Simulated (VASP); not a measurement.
# In3GaN4 (Pm) in VASP: further runs, part 2 of 2

VASP 6.6.1.

**4. Relaxation of cell and atoms, PBEsol**

This run uses another cell than the first one, of 12.44 Å³/atom.

INCAR reads:

```
SYSTEM = In3GaN4
PREC = Accurate
ENCUT = 600
EDIFF = 1E-7
ISMEAR = 0
SIGMA = 0.1
LREAL = .FALSE.
LASPH = .TRUE.
NELM = 120
ALGO = Normal
ISIF = 3
LWAVE = .FALSE.
LCHARG = .FALSE.
GGA = PS
IBRION = 2
NSW = 80
EDIFFG = -0.05
GGA_COMPAT = .FALSE.
NELMIN = 4
```

KPOINTS reads:

```
regular mesh
0
G
  4 6 4
  0 0 0
```

POSCAR reads:

```
In3GaN4
1.0
    5.3040649892      0.0000000000      0.0001209338
    0.0000000000      3.2918446152      0.0000000000
   -0.0034035154      0.0000000000      5.6980084823
In Ga N
3 1 4
Direct
    0.5002300423      0.5000000000      0.1673295664
    0.0009207036      0.5000000000      0.8348055932
    0.0010880650      0.0000000000      0.3316926342
    0.4994217138      0.0000000000      0.6662009016
    0.1111724737      0.0000000000      0.6663292503
    0.1224543238      0.5000000000      0.1671578647
    0.6251234799      0.5000000000      0.8401923551
    0.6231881979      0.0000000000      0.3262928345
```

Potentials or basis: VASP PAW PBE potentials, release 64 (In_d, Ga_d, N).

Run with:

```bash
> cat potpaw_PBE.64/In_d/POTCAR potpaw_PBE.64/Ga_d/POTCAR potpaw_PBE.64/N/POTCAR > POTCAR
> mpirun -np 1 vasp_std > vasp.out
```

OUTCAR:

```text
SYSTEM = In3GaN4
   PREC = Accurate
   ENCUT = 600
   EDIFF = 1E-7
   ISMEAR = 0
   LREAL = .FALSE.
   LASPH = .TRUE.
   NELM = 120
   ISIF = 3
   GGA = PS
   IBRION = 2
   NSW = 80
   EDIFFG = -0.05
   NELMIN = 4

 ion  position               nearest neighbor table
   1  0.500  0.500  0.167-   7 1.98   8 1.99   8 1.99   6 2.00   2 3.26   3 3.26   3 3.26   3 3.26
                             3 3.26   2 3.26   4 3.28   4 3.28   4 3.30   4 3.30
   2  0.001  0.500  0.835-   5 1.99   5 1.99   7 1.99   6 2.00   1 3.26   4 3.26   4 3.26   1 3.26
                             4 3.27   4 3.27   3 3.27   3 3.27   3 3.31   3 3.31
   3  0.001  0.000  0.332-   5 1.99   6 2.00   6 2.00   8 2.00   1 3.26   1 3.26   4 3.26   1 3.26
                             1 3.26   4 3.27   2 3.27   2 3.27   2 3.31   2 3.31
   4  0.499  0.000  0.666-   7 2.03   7 2.03   8 2.05   5 2.06   3 3.26   2 3.26   2 3.26   2 3.27
                             2 3.27   3 3.27   1 3.28   1 3.28   1 3.30   1 3.30
   5  0.111  0.000  0.666-   2 1.99   2 1.99   3 1.99   4 2.06
   6  0.122  0.500  0.167-   2 2.00   3 2.00   3 2.00   1 2.00
   7  0.625  0.500  0.840-   1 1.98   2 1.99   4 2.03   4 2.03
   8  0.623  0.000  0.326-   1 1.99   1 1.99   3 2.00   4 2.05

  LATTYP: Found a simple monoclinic cell.
 ALAT       =     5.3040649906
 B/A-ratio  =     0.6206267497
 C/A-ratio  =     1.0742721873
 COS(beta)  =    -0.0005745163

  Lattice vectors:

 A1 = (   5.3040649892,   0.0000000000,   0.0001209338)
 A2 = (   0.0000000000,   3.2918446152,   0.0000000000)
 A3 = (  -0.0034035154,   0.0000000000,   5.6980084823)

Analysis of symmetry for initial positions (statically):
=====================================================================
 Subroutine PRICEL returns:
 Original cell was already a primitive cell.

 Routine SETGRP: Setting up the symmetry group for a
 simple monoclinic supercell.

 Subroutine GETGRP returns: Found  2 space group operations
 (whereof  2 operations were pure point group operations)
 out of a pool of  4 trial point group operations.

The static configuration has the point symmetry C_1h.

Analysis of symmetry for dynamics (positions and initial velocities):
=====================================================================
 Subroutine PRICEL returns:
 Original cell was already a primitive cell.

 Routine SETGRP: Setting up the symmetry group for a
 simple monoclinic supercell.

 Subroutine GETGRP returns: Found  2 space group operations
 (whereof  2 operations were pure point group operations)
 out of a pool of  4 trial point group operations.

The dynamic configuration has the point symmetry C_1h.

 Subroutine INISYM returns: Found  2 space group operations
 (whereof  2 operations are pure point group operations),
 and found     1 'primitive' translations

----------------------------------------------------------------------------------------

                                     Primitive cell

  volume of cell :      99.4881

  direct lattice vectors                    reciprocal lattice vectors
     5.304064989  0.000000000  0.000120934     0.188534641  0.000000000  0.000112615
     0.000000000  3.291844615  0.000000000     0.000000000  0.303781046  0.000000000
[... 90 lines left out ...]
   ICHARG =      2    charge: 1-file 2-atom 10-const
   ISPIN  =      1    spin polarized calculation?
   LNONCOLLINEAR =      F non collinear calculations
   LSORBIT =      F    spin-orbit coupling
   LASPH  =      T    aspherical Exc in radial PAW
   ENCUT  =  600.0 eV  44.10 Ry    6.64 a.u.  10.59  6.57 11.38*2*pi/ulx,y,z
   NELM   =    120;   NELMIN=  4; NELMDL= -5     # of ELM steps
   EDIFF  = 0.1E-06   stopping-criterion for ELM
   LREAL  =      F    real-space projection
   EDIFFG = -.5E-01   stopping-criterion for IOM
   NSW    =     80    number of steps for IOM
   IBRION =      2    ionic relax: 0-MD 1-quasi-New 2-CG
   NFREE  =      1    steps in history (QN), initial steepest desc. (CG)
   ISIF   =      3    stress and relaxation
   ISYM   =      2    0-nonsym 1-usesym 2-fastsym
   POTIM  = 0.5000    time-step for ionic-motion
   TEBEG  =    0.0;   TEEND  =   0.0 temperature during run
   PSTRESS=    0.0 pullay stress
   NELECT =      72.0000    total number of electrons
   NUPDOWN=      -1.0000    fix difference up-down
   EMIN   =  10.00;   EMAX   =-10.00  energy-range for DOS
   EFERMI =   0.00;   METHOD = LEGACY
   ISMEAR =     0;   SIGMA  =   0.10  broadening in eV -4-tet -1-fermi 0-gaus
   EFERMI_NEDOS =   21; number of points for ismear=-14 and -15
   IALGO  =     38    algorithm
   IMIX   =      4    mixing-type and parameters
     AMIX     =   0.40;   BMIX     =  1.00
     AMIX_MAG =   1.60;   BMIX_MAG =  1.00
  volume/ion in A,a.u.               =      12.44        83.92
  Fermi-wavevector in a.u.,A,eV,Ry     =   1.469812  2.777543 29.393326  2.160349
  Thomas-Fermi vector in A             =   2.585145
   LORBIT       =      0    0 simple, 1 ext, 2 COOP (PROOUT), +10 PAW based schemes
   GGA     = PS    functional components
   LHFCALC =     F    Hartree Fock is set to
   AEXX    =    0.0000 exact exchange contribution
   IVDW    =     0    specifies the selected vdW correction
   LEPSILON=     F    determine dielectric tensor
   LRPA    =     F    only Hartree local field effects (RPA)
 conjugate gradient relaxation of ions
 non-spin polarized calculation
 Gauss-broadening in eV      SIGMA  =   0.10
  energy-cutoff  :      600.00
  volume of cell :       99.49
 maximum number of plane-waves:      3354
   NGX = 21   NGY = 13   NGZ = 23

--------------------------------------- Ionic step        1  -------------------------------------------

 number of electron      72.0000016 magnetization

 Free energy of the ion-electron system (eV)
  ---------------------------------------------------
  ext. energy  EPLUGINS =         0.00000000
  ---------------------------------------------------
  free energy    TOTEN  =       -45.05750275 eV

  energy without entropy =      -45.05749742  energy(sigma->0) =      -45.05750009

------------------------ aborting loop because EDIFF is reached ----------------------------------------

  FORCE on cell =-STRESS in cart. coord.  units (eV):
  Direction    XX          YY          ZZ          XY          YZ          ZX
  --------------------------------------------------------------------------------------
  -------------------------------------------------------------------------------------
  Total       21.2626690     21.8365508     21.3983442      0.0000000      0.0000000     -0.1926971
  in kB      342.4184055    351.6603161    344.6033468      0.0000000      0.0000000     -3.1032330
  external PRESSURE =     346.2273561 kB  Pullay stress =       0.0000000 kB
[... 107 lines left out ...]
  FREE ENERGIE OF THE ION-ELECTRON SYSTEM (eV)
  ---------------------------------------------------
  free  energy   TOTEN  =       -47.3019046127 eV

  energy  without entropy=      -47.2999872883  energy(sigma->0) =      -47.30094595

[... ionic steps 4 to 10 ...]

--------------------------------------- Ionic step       11  -------------------------------------------

 number of electron      72.0000006 magnetization

------------------------ aborting loop because EDIFF is reached ----------------------------------------
[... 79 lines left out ...]
--------------------------------------- Ionic step       13  -------------------------------------------

 number of electron      72.0000004 magnetization

 Free energy of the ion-electron system (eV)
  ---------------------------------------------------
  ext. energy  EPLUGINS =         0.00000000
  ---------------------------------------------------
  free energy    TOTEN  =       -47.55910254 eV

  energy without entropy =      -47.55738528  energy(sigma->0) =      -47.55824391

 E-fermi :   6.2937     XC(G=0): -11.1748

 val. band max:        6.2814577230   @ k =   0.0000   0.0000   0.0000
 cond. band min:       7.5761032560   @ k =   0.0000   0.0000   0.2500
 fundamental gap:      1.2946455331
 Fermi energy:         6.2936905445

 k-point     1 :       0.0000    0.0000    0.0000
  band No.  band energies     occupation
      1      -8.7857      2.00000
      2      -8.6724      2.00000
      3      -8.6024      2.00000
      4      -8.4726      2.00000
      5      -7.2105      2.00000
      6      -7.2036      2.00000
[... 1093 lines left out ...]
     42      12.2773      0.00000
     43      12.7768      0.00000

 [... further k-points ...]

------------------------ aborting loop because EDIFF is reached ----------------------------------------

  FORCE on cell =-STRESS in cart. coord.  units (eV):
  Direction    XX          YY          ZZ          XY          YZ          ZX
  --------------------------------------------------------------------------------------
  -------------------------------------------------------------------------------------
  Total        0.0368208     -0.0102077      0.0254389      0.0000000      0.0000000     -0.0149132
  in kB        0.5124857     -0.1420743      0.3540676      0.0000000      0.0000000     -0.2075671
  external PRESSURE =       0.2414930 kB  Pullay stress =       0.0000000 kB
[... 23 lines left out ...]
  FREE ENERGIE OF THE ION-ELECTRON SYSTEM (eV)
  ---------------------------------------------------
  free  energy   TOTEN  =       -47.5591025445 eV

  energy  without entropy=      -47.5573852778  energy(sigma->0) =      -47.55824391

 reached required accuracy - stopping structural energy minimisation
```

It took 38 min on 1 thread of Oxide Virtual Turin-like, shared host; peak memory 0.32 GiB.

Results:

```yaml
Free_energy: -47.5591 eV
Relaxed_volume: 14.39 Å³/atom
Relaxed_cell: a = 5.585 Å, b = 3.441 Å, c = 5.990 Å, α = 90.00°, β = 90.08°, γ = 90.00°
Space_group_after_relaxing_to_0.1_Å: Pm (No. 6)
Energy_gained_by_relaxing: 312.7 meV/atom
Ionic_steps: 13
Pressure_after_relaxing: 0.0 GPa
Largest_force_after_relaxing: 0.027 eV/Å
Band_gap_on_the_k_mesh: 0.01 eV
```

Forces on the atoms (eV/Å):
```
In  -0.026  0.000  0.005
In   0.007  0.000  0.004
In  -0.003  0.000  0.001
Ga   0.016  0.000 -0.017
N    0.019  0.000 -0.018
N   -0.014  0.000  0.022
N   -0.003  0.000  0.024
N    0.004  0.000 -0.019
```

Step by step:
| step | energy change (eV) | largest force (eV/Å) | pressure (GPa) | volume (Å³) |
| --- | --- | --- | --- | --- |
| 1 | 0.0000 | 4.4083 | 34.62 | 99.49 |
| 2 | -0.3837 | 0.4987 | -19.13 | 143.42 |
| 3 | -2.2444 | 1.3301 | -3.62 | 119.17 |
| 4 | -2.2488 | 1.3927 | -2.67 | 118.34 |
| 5 | -2.2489 | 1.4232 | -2.20 | 117.94 |
| 6 | -2.4481 | 0.7197 | -0.56 | 115.90 |
| 7 | -2.4884 | 0.2932 | 0.86 | 114.55 |
| 8 | -2.4885 | 0.2958 | 0.79 | 114.62 |
| 9 | -2.4979 | 0.1116 | -0.57 | 115.60 |
| 10 | -2.4980 | 0.1145 | -0.49 | 115.54 |
| 11 | -2.5007 | 0.0908 | 0.09 | 115.06 |
| 12 | -2.5008 | 0.0887 | 0.16 | 114.99 |
| 13 | -2.5016 | 0.0269 | 0.02 | 115.11 |

Final structure:
```yaml
crystal:
  lattice:
    - [5.58528, 0.00000, -0.00222]
    - [0.00000, 3.44075, 0.00000]
    - [-0.00609, 0.00000, 5.98996]
  atoms:
    - { symbol: In, position: [0.50078, 0.50000, 0.16554] }
    - { symbol: In, position: [0.99899, 0.50000, 0.82675] }
    - { symbol: In, position: [0.99961, 0.00000, 0.34061] }
    - { symbol: Ga, position: [0.49736, 0.00000, 0.66530] }
    - { symbol: N, position: [0.14911, 0.00000, 0.66890] }
    - { symbol: N, position: [0.11614, 0.50000, 0.16404] }
    - { symbol: N, position: [0.60810, 0.50000, 0.81235] }
    - { symbol: N, position: [0.61351, 0.00000, 0.35652] }
```

Levels at points of the mesh, in eV from the valence-band top:
```
           k point  band 34  band 35  band 36  band 37  band 38  band 39
(0.00, 0.00, 0.00)    -0.17    -0.07     0.00     0.01     2.87     3.95
(0.50, 0.00, 0.00)    -0.57    -0.41    -0.35     2.31     2.68     3.44
(0.00, 0.50, 0.00)    -1.82    -1.72    -1.60     4.47     4.76     5.13
(0.50, 0.50, 0.00)    -1.40    -1.36    -1.23     4.28     4.34     4.86
(0.00, 0.00, 0.50)    -0.68    -0.55    -0.34     2.45     2.61     4.52
(0.50, 0.00, 0.50)    -1.02    -0.97    -0.95     3.22     3.64     3.70
(0.00, 0.50, 0.50)    -1.88    -0.97    -0.88     3.66     4.04     4.32
(0.50, 0.50, 0.50)    -1.54    -1.54    -1.46     3.13     3.42     3.53
```

Caveat: the volume moved by over 15 % at a fixed basis, so the end points are rough; the smearing spreads over this small gap; semilocal functionals underestimate gaps, and a narrow one can read as zero; the PAW data sets were made with another functional, which shifts forces and pressure a little; spin-orbit coupling is left out, which moves the levels of the heavy elements; the relaxation stopped at a loose force limit of 0.05 eV/Å, so its end isn't a converged minimum.

**5. Summary**

```csv
task,cell,gap on the mesh (eV),pressure (GPa),largest force (eV/Å)
single point,"a = 5.584, b = 3.439, c = 5.989 Å, angles 90.0, 90.1, 90.0°, 8 atoms, atomic positions A",0.01,0.1,0.03
single point,"a = 5.304, b = 3.292, c = 5.698 Å, 8 atoms, atomic positions B",0.47,34.6,4.41
relaxation of cell and atoms,"relaxed from a = 5.304, b = 3.292, c = 5.698 Å, 8 atoms, atomic positions B",0.01,0.0,0.03
```

Alike in all rows: level PBEsol; potentials or basis VASP PAW PBE potentials, release 64 (In_d, Ga_d, N); no spin polarisation; k mesh 4 × 6 × 4; cutoff (eV) 600; smearing gaussian 0.1 eV.

Caveats: semilocal functionals underestimate gaps, and a narrow one can read as zero; the PAW data sets were made with another functional, which shifts forces and pressure a little; spin-orbit coupling is left out, which moves the levels of the heavy elements; the smearing spreads over this small gap (at least some runs); the cell stands under pressure (at least some runs); the volume moved by over 15 % at a fixed basis, so the end points are rough (at least some runs); the relaxation stopped at a loose force limit of 0.05 eV/Å, so its end isn't a converged minimum (at least some runs).

Absolute energies hang on the potentials; compare differences alone.

The gap in the log of VASP goes by the Fermi energy; the results here count the filled bands.